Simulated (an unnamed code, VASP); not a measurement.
# Lu in VASP and in the unnamed code

```xyz
1
Lattice="0.0000 2.4360 2.4360 2.4360 0.0000 2.4360 2.4360 2.4360 0.0000" Properties=species:S:1:pos:R:3 pbc="T T T"
Lu    0.0000    0.0000    0.0000
```

Alike in both runs: functional PBE; k mesh 20 × 20 × 20; occupations gaussian, width 0.1 eV; no spin polarisation.

The unnamed code relaxed the structure, and its values are those at the end. VASP's run is a single point on that final structure, the one shown.

|  | VASP | unnamed code |
| --- | --- | --- |
| version | VASP 6.6.1 | unnamed code |
| potentials or method | VASP PAW PBE potentials, release 64 (Lu) | scalar-relativistic, plane waves, PAW |
| plane-wave cutoff (eV) | 520 | 420 |
| valence electrons in the cell | 25 | 25 |

VASP gave:

- gap on the k mesh at the Fermi level (eV): none
- pressure (GPa): 0.1

Q: Which values does the unnamed code return?

A: gap on the k mesh at the Fermi level (eV): none; pressure (GPa): 0.0.

A gap of «none» marks a metal or a gap that the smearing closes.

Spin-orbit coupling is off throughout.

Run times:

- unnamed code: 20 s of wall time on 1 thread of an Intel Xeon Platinum 8259CL (Skylake/Cascade Lake), started by `dft run input.yaml --threads 1 --pin off --max-ram 3072MiB --backend cpu --events-out ev --progress --plain --runs-dir out`.

Each time is that of a single run on a shared host, so it is rough. The unnamed code's time covers its whole relaxation, of 2 steps. The unnamed code was a development build. These times show the scale of the cost.
